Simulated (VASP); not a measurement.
# TiRe in VASP: a series of runs

The runs below take TiRe through single point, with LDA.

Everything below comes from runs of VASP 6.6.1. Logs are shortened: lines on timing, memory, paths and dates and some standing lists are left out, and cuts for length are marked.

## (1) The cell of the first run

The typed cell holds 2 atoms: a = 3.118 Å, b = 3.118 Å, c = 3.118 Å, α = 90.00°, β = 90.00°, γ = 90.00°.

## (2) Single point, LDA

File INCAR:

```
  ALGO = Normal
  EDIFF = 1E-6
  ENCUT = 600
  GGA_COMPAT = False
  ISIF = 2
  ISMEAR = -1
  LASPH = True
  LCHARG = False
  LREAL = False
  LWAVE = False
  NBANDS = 16
  NELM = 120
  PREC = Accurate
  SIGMA = 0.05
```

File KPOINTS:

```
k-points
0
Gamma
  4 4 4
```

File POSCAR:

```
TiRe
1.0
    3.1180000000      0.0000000000      0.0000000000
    0.0000000000      3.1180000000      0.0000000000
    0.0000000000      0.0000000000      3.1180000000
Ti Re
1 1
Direct
    0.5018350384      0.5011598909      0.5006986545
   -0.0004717217     -0.0002981656     -0.0001795984
```

Potentials or basis: VASP PAW LDA potentials, release 64 (Ti_sv, Re).

The run is started by

```sh
$ cat potpaw_LDA.64/Ti_sv/POTCAR potpaw_LDA.64/Re/POTCAR > POTCAR
$ mpirun -np 1 vasp_std > vasp.out
```

OUTCAR:

```text
EDIFF = 1E-6
   ENCUT = 600
   ISIF = 2
   ISMEAR = -1
   LASPH = True
   LREAL = False
   NELM = 120
   PREC = Accurate

 ion  position               nearest neighbor table
   1  0.502  0.501  0.501-   2 2.69   2 2.70   2 2.70   2 2.70   2 2.70   2 2.70   2 2.71   2 2.71

   2  1.000  1.000  1.000-   1 2.69   1 2.70   1 2.70   1 2.70   1 2.70   1 2.70   1 2.71   1 2.71

  LATTYP: Found a simple cubic cell.
 ALAT       =     3.1180000000

  Lattice vectors:

 A1 = (   3.1180000000,   0.0000000000,   0.0000000000)
 A2 = (   0.0000000000,   3.1180000000,   0.0000000000)
 A3 = (   0.0000000000,   0.0000000000,   3.1180000000)

Analysis of symmetry for initial positions (statically):
=====================================================================
 Subroutine PRICEL returns:
 Original cell was already a primitive cell.

 Routine SETGRP: Setting up the symmetry group for a
 simple cubic supercell.

 Subroutine GETGRP returns: Found  1 space group operations
 (whereof  1 operations were pure point group operations)
 out of a pool of 48 trial point group operations.

The static configuration has the point symmetry C_1 .

Analysis of symmetry for dynamics (positions and initial velocities):
=====================================================================
 Subroutine PRICEL returns:
 Original cell was already a primitive cell.

 Routine SETGRP: Setting up the symmetry group for a
 simple cubic supercell.

 Subroutine GETGRP returns: Found  1 space group operations
 (whereof  1 operations were pure point group operations)
 out of a pool of 48 trial point group operations.

The dynamic configuration has the point symmetry C_1 .

 Subroutine INISYM returns: Found  1 space group operations
 (whereof  1 operations are pure point group operations),
 and found     1 'primitive' translations

----------------------------------------------------------------------------------------

                                     Primitive cell

  volume of cell :      30.3130

  direct lattice vectors                    reciprocal lattice vectors
     3.118000000  0.000000000  0.000000000     0.320718409  0.000000000  0.000000000
     0.000000000  3.118000000  0.000000000     0.000000000  0.320718409  0.000000000
     0.000000000  0.000000000  3.118000000     0.000000000  0.000000000  0.320718409

  length of vectors
     3.118000000  3.118000000  3.118000000     0.320718409  0.320718409  0.320718409

  position of ions in fractional coordinates (direct lattice)
     0.501835038  0.501159891  0.500698654
     0.999528278  0.999701834  0.999820402

  ion indices of the primitive-cell ions
   primitive index   ion index
                 1           1
                 2           2

----------------------------------------------------------------------------------------

 KPOINTS: k-points

Automatic generation of k-mesh.
 Grid dimensions read from file:
 generate k-points for:    4    4    4

 Generating k-lattice:

  Cartesian coordinates                     Fractional coordinates (reciprocal lattice)
     0.080179602  0.000000000  0.000000000     0.250000000  0.000000000  0.000000000
     0.000000000  0.080179602  0.000000000     0.000000000  0.250000000  0.000000000
     0.000000000  0.000000000  0.080179602     0.000000000  0.000000000  0.250000000

  Length of vectors
     0.080179602  0.080179602  0.080179602

  Shift w.r.t. Gamma in fractional coordinates (k-lattice)
     0.000000000  0.000000000  0.000000000

 Subroutine IBZKPT returns following result:
 ===========================================

 Found     36 irreducible k-points:

 Following reciprocal coordinates:
            Coordinates               Weight
  0.000000  0.000000  0.000000      1.000000
  0.250000  0.000000  0.000000      2.000000
  0.000000  0.250000  0.000000      2.000000
  0.000000  0.000000  0.250000      2.000000
  0.500000  0.000000  0.000000      1.000000
  0.000000  0.500000  0.000000      1.000000
[... 16 lines left out ...]
  0.250000  0.250000  0.250000      2.000000
 -0.250000  0.250000  0.250000      2.000000
 [... further k-points ...]
   k-points           NKPTS =     36   k-points in BZ     NKDIM =     36   number of bands    NBANDS=     16
   number of dos      NEDOS =    301   number of ions     NIONS =      2
   total plane-waves  NPLWV =  21952
   dimension x,y,z NGX =    28 NGY =   28 NGZ =   28
   dimension x,y,z NGXF=    56 NGYF=   56 NGZF=   56
   ions per type =               1   1
   NGX,Y,Z   is equivalent  to a cutoff of  14.93, 14.93, 14.93 a.u.
   NGXF,Y,Z  is equivalent  to a cutoff of  29.86, 29.86, 29.86 a.u.
 SYSTEM =  unknown system
   PREC   = accura    normal or accurate (medium, high low for compatibility)
   ISTART =      0    job   : 0-new  1-cont  2-samecut
   ICHARG =      2    charge: 1-file 2-atom 10-const
   ISPIN  =      1    spin polarized calculation?
   LNONCOLLINEAR =      F non collinear calculations
   LSORBIT =      F    spin-orbit coupling
   LASPH  =      T    aspherical Exc in radial PAW
   ENCUT  =  600.0 eV  44.10 Ry    6.64 a.u.   6.23  6.23  6.23*2*pi/ulx,y,z
   NELM   =    120;   NELMIN=  2; NELMDL= -5     # of ELM steps
   EDIFF  = 0.1E-05   stopping-criterion for ELM
   LREAL  =      F    real-space projection
[... 7 lines left out ...]
   TEBEG  =    0.0;   TEEND  =   0.0 temperature during run
   PSTRESS=    0.0 pullay stress
   NELECT =      19.0000    total number of electrons
   NUPDOWN=      -1.0000    fix difference up-down
   EMIN   =  10.00;   EMAX   =-10.00  energy-range for DOS
   EFERMI =   0.00;   METHOD = LEGACY
   ISMEAR =    -1;   SIGMA  =   0.05  broadening in eV -4-tet -1-fermi 0-gaus
   EFERMI_NEDOS =   21; number of points for ismear=-14 and -15
   IALGO  =     38    algorithm
   IMIX   =      4    mixing-type and parameters
     AMIX     =   0.40;   BMIX     =  1.00
     AMIX_MAG =   1.60;   BMIX_MAG =  1.00
  volume/ion in A,a.u.               =      15.16       102.28
  Fermi-wavevector in a.u.,A,eV,Ry     =   1.401038  2.647578 26.706978  1.962908
  Thomas-Fermi vector in A             =   2.523939
   LORBIT       =      0    0 simple, 1 ext, 2 COOP (PROOUT), +10 PAW based schemes
   GGA     = CA    functional components
   LHFCALC =     F    Hartree Fock is set to
   AEXX    =    0.0000 exact exchange contribution
   IVDW    =     0    specifies the selected vdW correction
   LEPSILON=     F    determine dielectric tensor
   LRPA    =     F    only Hartree local field effects (RPA)
 non-spin polarized calculation
  energy-cutoff  :      600.00
  volume of cell :       30.31
 maximum number of plane-waves:      1064
 NGX is ok and might be reduce to    28

 number of electron      18.9999999 magnetization

 Free energy of the ion-electron system (eV)
  ---------------------------------------------------
  ext. energy  EPLUGINS =         0.00000000
  ---------------------------------------------------
  free energy    TOTEN  =       -23.15486017 eV

  energy without entropy =      -23.13717849  energy(sigma->0) =      -23.14601933

 E-fermi :   8.1579     XC(G=0): -13.0920

 val. band max:        7.9620167426   @ k =   0.0000   0.0000   0.0000
 cond. band min:       8.2073267239   @ k =   0.2500   0.2500   0.0000
 fundamental gap:      0.2453099813
 Fermi energy:         8.1579394029

 k-point     1 :       0.0000    0.0000    0.0000
  band No.  band energies     occupation
      1     -47.3906      2.00000
      2     -23.9434      2.00000
      3     -23.9434      2.00000
      4     -23.9434      2.00000
      5       0.4437      2.00000
      6       3.8415      2.00000
[... 8 lines left out ...]
     15      12.7469      0.00000
     16      17.5539      0.00000

 k-point     2 :       0.2500    0.0000    0.0000
  band No.  band energies     occupation
      1     -47.3784      2.00000
      2     -24.0593      2.00000
      3     -23.9415      2.00000
      4     -23.9415      2.00000
      5       1.6891      2.00000
      6       4.4874      2.00000
[... 8 lines left out ...]
     15      11.9475      0.00000
     16      14.4470      0.00000

 k-point     3 :       0.0000    0.2500    0.0000
  band No.  band energies     occupation
      1     -47.3784      2.00000
      2     -24.0593      2.00000
      3     -23.9415      2.00000
      4     -23.9415      2.00000
      5       1.6891      2.00000
      6       4.4874      2.00000
[... 8 lines left out ...]
     15      11.9474      0.00000
     16      14.4466      0.00000

 k-point     4 :       0.0000    0.0000    0.2500
  band No.  band energies     occupation
      1     -47.3784      2.00000
      2     -24.0593      2.00000
      3     -23.9415      2.00000
      4     -23.9415      2.00000
      5       1.6891      2.00000
      6       4.4875      2.00000
[... 8 lines left out ...]
     15      11.9473      0.00000
     16      14.4464      0.00000

 k-point     5 :       0.5000    0.0000    0.0000
  band No.  band energies     occupation
      1     -47.3661      2.00000
      2     -24.1731      2.00000
      3     -23.9396      2.00000
      4     -23.9396      2.00000
      5       3.5150      2.00000
      6       5.4719      2.00000
[... 8 lines left out ...]
     15      11.4931      0.00000
     16      12.3147      0.00000

 k-point     6 :       0.0000    0.5000    0.0000
  band No.  band energies     occupation
      1     -47.3661      2.00000
      2     -24.1731      2.00000
      3     -23.9397      2.00000
      4     -23.9396      2.00000
      5       3.5150      2.00000
      6       5.4718      2.00000
[... 8 lines left out ...]
     15      11.4938      0.00000
     16      12.3140      0.00000
[... 267 lines left out ...]
 k-point    21 :       0.0000    0.5000    0.5000
  band No.  band energies     occupation
      1     -47.3512      2.00000
      2     -24.1188      2.00000
      3     -24.1188      2.00000
      4     -23.9156      2.00000
      5       3.5264      2.00000
      6       3.7405      2.00000
[... 8 lines left out ...]
     15      13.3340      0.00000
     16      13.3340      0.00000

 k-point    22 :       0.5000    0.0000    0.5000
  band No.  band energies     occupation
      1     -47.3512      2.00000
      2     -24.1189      2.00000
      3     -24.1188      2.00000
      4     -23.9156      2.00000
      5       3.5264      2.00000
      6       3.7405      2.00000
[... 8 lines left out ...]
     15      13.3344      0.00000
     16      13.3344      0.00000

 k-point    23 :       0.2500    0.2500    0.2500
  band No.  band energies     occupation
      1     -47.3593      2.00000
      2     -24.0397      2.00000
      3     -24.0327      2.00000
      4     -24.0327      2.00000
      5       3.7364      2.00000
      6       5.8470      2.00000
[... 8 lines left out ...]
     15      12.0227      0.00000
     16      18.2707      0.00000

 k-point    24 :      -0.2500    0.2500    0.2500
  band No.  band energies     occupation
      1     -47.3593      2.00000
      2     -24.0397      2.00000
      3     -24.0327      2.00000
      4     -24.0327      2.00000
      5       3.7365      2.00000
      6       5.8470      2.00000
[... 8 lines left out ...]
     15      12.0234      0.00000
     16      18.2706      0.00000

 [... further k-points ...]

------------------------ aborting loop because EDIFF is reached ----------------------------------------

  FORCE on cell =-STRESS in cart. coord.  units (eV):
  Direction    XX          YY          ZZ          XY          YZ          ZX
  --------------------------------------------------------------------------------------
  -------------------------------------------------------------------------------------
  Total       -2.5525390     -2.5517941     -2.5514772     -0.0003222     -0.0001305     -0.0001835
  in kB     -134.9132591   -134.8738909   -134.8571407     -0.0170294     -0.0068975     -0.0096972
  external PRESSURE =    -134.8814302 kB  Pullay stress =       0.0000000 kB

 VOLUME and BASIS-vectors are now :
 -----------------------------------------------------------------------------
  energy-cutoff  :      600.00
  volume of cell :       30.31
      direct lattice vectors                 reciprocal lattice vectors
     3.118000000  0.000000000  0.000000000     0.320718409  0.000000000  0.000000000
     0.000000000  3.118000000  0.000000000     0.000000000  0.320718409  0.000000000
     0.000000000  0.000000000  3.118000000     0.000000000  0.000000000  0.320718409

 POSITION                                       TOTAL-FORCE (eV/Angst)
 -----------------------------------------------------------------------------------
      1.56472      1.56262      1.56118        -0.076139     -0.048130     -0.028989
      3.11653      3.11707      3.11744         0.076139      0.048130      0.028989
 -----------------------------------------------------------------------------------
    total drift:                                0.000025      0.000015      0.000006

  FREE ENERGIE OF THE ION-ELECTRON SYSTEM (eV)
  ---------------------------------------------------
  free  energy   TOTEN  =       -23.1548601738 eV

  energy  without entropy=      -23.1371784949  energy(sigma->0) =      -23.14601933
```

Run time: 37 s. Hardware: 1 thread of Intel Xeon (Emerald Rapids), shared host; peak memory 0.15 GiB.

Results:

```yaml
Free_energy: -23.1549 eV
Pressure: -13.5 GPa
Largest_force: 0.095 eV/Å
Band_gap_on_the_k_mesh: zero (an odd number of electrons rules out a gap without spin polarisation)
```

Forces on the atoms (eV/Å):
```
Ti  -0.076 -0.048 -0.029
Re   0.076  0.048  0.029
```

Levels at points of the mesh, in eV from the Fermi level:
```
           k point  band 6  band 7  band 8  band 9  band 10  band 11  band 12  band 13  band 14  band 15
(0.00, 0.00, 0.00)   -4.32   -4.32   -0.20   -0.20    -0.20     2.70     2.71     4.59     4.59     4.59
(0.50, 0.00, 0.00)   -2.69   -2.54   -0.40   -0.40    -0.23     1.29     1.31     1.34     2.54     3.34
(0.00, 0.50, 0.00)   -2.69   -2.54   -0.41   -0.40    -0.23     1.28     1.31     1.35     2.54     3.34
(0.00, 0.00, 0.50)   -2.69   -2.54   -0.41   -0.40    -0.23     1.28     1.31     1.35     2.54     3.34
(0.50, 0.50, 0.00)   -4.42   -2.13   -2.13    1.57     1.57     2.26     2.72     2.90     3.49     5.18
(0.00, 0.50, 0.50)   -4.42   -2.13   -2.13    1.57     1.57     2.26     2.72     2.90     3.49     5.18
(0.50, 0.00, 0.50)   -4.42   -2.13   -2.13    1.57     1.57     2.26     2.72     2.90     3.49     5.18
(0.50, 0.50, 0.50)   -2.64   -2.64   -0.79   -0.79    -0.79     2.85     2.85     3.57     3.57     7.62
```

Caveat: the k points lie up to 0.50 Å⁻¹ apart, too coarse for converged energies and pressures of a metal; spin-orbit coupling is left out, which moves the levels of the heavy elements.

(Part 1 of 2 ends here.)

The gap in the log of VASP goes by the Fermi energy; the results here count the filled bands.